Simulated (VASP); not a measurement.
Input of a VASP 6.6.1 run:

The input INCAR:

```
ALGO = Normal
EDIFF = 1E-6
ENCUT = 500
GGA = PE
GGA_COMPAT = F
ISIF = 2
ISMEAR = 0
LASPH = T
LCHARG = F
LREAL = F
LWAVE = F
NBANDS = 24
NELM = 120
PREC = Accurate
SIGMA = 0.02
```

The input KPOINTS:

```
k-points
0
Gamma
  6 6 4
```

Contents of POSCAR:

```
KCl
1.0
    4.5324296884      0.0000000000      0.0000000000
    0.0000000000      4.5324296884      0.0000000000
    0.0000000000      0.0000000000      6.3474606348
K Cl
2 2
Direct
    0.0000000000      0.0000000000      0.0000000000
    0.5000000000      0.5000000000      0.5000000000
    0.5000000000      0.5000000000      0.0000000000
    0.0000000000      0.0000000000      0.5000000000
```

Potentials or basis: VASP PAW PBE potentials, release 64 (K_sv, Cl).

Run with:

```bash
$ cat potpaw_PBE.64/K_sv/POTCAR potpaw_PBE.64/Cl/POTCAR > POTCAR
$ mpirun -np 1 vasp_std > vasp.out
```

Problem. Estimate the pressure.

Solution. -0.1 GPa.

Problem. Predict the band gap on the k mesh.

Solution. 5.03 eV.

Stress tensor (GPa, compression positive):
```
-0.15  0.00  0.00
 0.00 -0.15  0.00
 0.00  0.00  0.15
```

A k mesh can miss the band edges.

Run time: the PBE single point behind this (4 atoms in its input) took 2 min on one MPI rank of Intel Xeon (Emerald Rapids). The host was shared with other jobs, which can slow a run.
